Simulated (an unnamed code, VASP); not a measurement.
HfO2: VASP beside the unnamed code

Contents of INCAR:

```
PREC = Accurate ; ENCUT = 520
EDIFF = 1E-6 ; ISMEAR = 0
SIGMA = 0.01 ; LREAL = False
LASPH = True ; NELM = 60
ALGO = Normal ; ISIF = 2
LWAVE = False ; LCHARG = False
LDIPOL = True ; IDIPOL = 3
DIPOL = 0.5 0.5 0.307 ; GGA = PE
NBANDS = 18
```

File KPOINTS:

```
Automatic mesh
0
Gamma
  12 12 1
```

The input POSCAR:

```
HfO2
1.0
    3.2321282492      0.0000000000      0.0000000000
   -1.6160641246      2.7991051721      0.0000000000
    0.0000000000      0.0000000000     29.2760023432
Hf O
1 2
Direct
    0.0000000000      0.0000000000      0.3074190217
    0.3333333333      0.6666666667      0.3401968246
    0.6666666667      0.3333333333      0.2746412188
```

Input for the unnamed code:

```yaml
crystal:
  lattice:
    - [3.2321282492, 0.0, 0.0]
    - [-1.6160641246, 2.7991051721, 0.0]
    - [0.0, 0.0, 29.2760023432]
  atoms:
    - { symbol: Hf, position: [0.0, 0.0, 0.3074190217] }
    - { symbol: O, position: [0.3333333333, 0.6666666667, 0.3401968246] }
    - { symbol: O, position: [0.6666666667, 0.3333333333, 0.2746412188] }
  periodic: [true, true, false]
kpoints:
  mp_grid: { grid: [12, 12, 1] }
  band_path:
    path:
      - [0.0, 0.0, 0.0]
      - [0.5, 0.0, 0.0]
      - [0.3333333333, 0.3333333333, 0.0]
      - [0.166667, 0.166667, 0.0]
      - [0.0, 0.5, 0.0]
      - [0.3, 0.0, 0.0]
    npoints: 1
hamiltonian:
  xc: pbe
scf:
  occupations: { method: fixed }
  n_extra_bands: 4
output:
  forces: true
  stress: true
  eigenvalues: true
```

Alike in both runs: task single point; functional PBE; k mesh 12 × 12 × 1; no spin polarisation.

|  | VASP | unnamed code |
| --- | --- | --- |
| version | VASP 6.6.1 | unnamed code |
| potentials or method | VASP PAW PBE potentials, release 64 (Hf_pv, O) | plane waves, PAW |
| plane-wave cutoff (eV) | 520 | 420 |
| occupations | gaussian, width 0.01 eV | fixed |
| valence electrons in the cell | 22 | 38 |

```tsv
	VASP	unnamed code	unnamed code less VASP
gap on the k mesh at the Fermi level (eV)	4.94	4.93	-0.011
rms of the force components (eV/Å)	0.065	0.161	+0.0959
```

Atom by atom the forces differ by 0.096 eV/Å (rms over components). VASP's potentials hold 22 valence electrons a cell and the unnamed code's 38, so a difference there can come from the potentials and not from the codes.

Neither program's run includes spin-orbit coupling.

How long it took:

- unnamed code: 4.2 s of wall time on 2 threads of an Arm Neoverse V2, started by `dft run input.yaml --threads 2 --pin off --max-ram 2764MiB --backend cpu --events-out ev --progress --plain --runs-dir out`.

Each run was timed once on a host shared with other jobs, which can slow it. A time includes anything else that the run computed. The unnamed code was a development build. These times show the scale of the cost.
